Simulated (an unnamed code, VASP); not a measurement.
# MgH2 in VASP and in the unnamed code

File INCAR:

```
SYSTEM = MgH2
ALGO     = Normal         ! electronic algorithm
EDIFF    = 1E-7           ! SCF threshold, eV
EDIFFG   = -0.08          ! ionic threshold
ENCUT    = 840            ! plane-wave cutoff, eV
GGA      = PE             ! functional
GGA_COMPAT= .False.      
IBRION   = 2              ! ionic algorithm
ISIF     = 3              ! what is computed and relaxed
ISMEAR   = 0              ! smearing method
LASPH    = .True.         ! aspherical terms in the spheres
LCHARG   = .False.        ! write CHGCAR
LREAL    = .False.        ! projectors in reciprocal space
LWAVE    = .False.        ! write WAVECAR
NELM     = 120            ! most SCF steps
NELMIN   = 4            
NSW      = 36             ! ionic steps
PREC     = Accurate       ! precision mode
SIGMA    = 0.15           ! smearing width, eV
```

Contents of KPOINTS:

```
k-points
0
Gamma
  5 5 5
  0 0 0
```

File POSCAR:

```
MgH2
1.0
    0.0000000000      2.6101326100      2.6101326100
    2.6101326100      0.0000000000      2.6101326100
    2.6101326100      2.6101326100      0.0000000000
Mg H
1 2
Direct
    0.2500000000      0.2500000000      0.2500000000
    0.0000000000      0.0000000000      0.0000000000
    0.7500000000      0.7500000000      0.7500000000
```

Input for the unnamed code:

```yaml
crystal:
  lattice:
    - [0.0, 2.61013261, 2.61013261]
    - [2.61013261, 0.0, 2.61013261]
    - [2.61013261, 2.61013261, 0.0]
  atoms:
    - { symbol: Mg, position: [0.25, 0.25, 0.25] }
    - { symbol: H, position: [0.0, 0.0, 0.0] }
    - { symbol: H, position: [0.75, 0.75, 0.75] }
basis:
  ecutwfc: 420
kpoints:
  mp_grid: { grid: [5, 5, 5] }
hamiltonian:
  xc: pbe
scf:
  occupations: { method: gaussian, width: 0.15 }
  lower_state_search: "off"
output:
  forces: true
  stress: true
  eigenvalues: true
relax:
  adjacent_minimum: "off"
  f_tol: 0.08
  max_steps: 16
  cell: { stress_tol: 0.8 }
```

Alike in both runs: task relaxation of cell and atoms; functional PBE; k mesh 5 × 5 × 5; occupations gaussian, width 0.15 eV; no spin polarisation.

|  | VASP | unnamed code |
| --- | --- | --- |
| version | VASP 6.6.1 | unnamed code |
| potentials or method | VASP PAW PBE potentials, release 64 (Mg_sv, H), cutoff 840 eV | scalar-relativistic, plane waves, PAW |
| valence electrons in the cell | 12 | 12 |

```tsv
	VASP	unnamed code	unnamed code less VASP
gap on the k mesh at the Fermi level, each at its own relaxed structure (eV)	none	none	-
relaxed volume (Å³/atom)	8.63	8.46	-0.164
relaxed length of the cell vector where the two differ most in proportion (Å)	3.320	3.299	-0.0212
```

A gap of «none» marks a metal or a gap that the smearing closes.

The k mesh is coarse, so the values compare programs but aren't converged. Noted on VASP's run: the volume moved by over 15 %.

Time and hardware:

- unnamed code: 3.3 s of wall time on 1 thread of an Arm Neoverse V1, started by `dft run input.yaml --threads 1 --pin off --max-ram 2560MiB --backend cpu --events-out ev --progress --plain --runs-dir out`.

Each run was timed once on a shared host, so it is rough. The unnamed code's time covers its whole relaxation, of 5 steps. The unnamed code was a development build. These times show the scale of the cost.
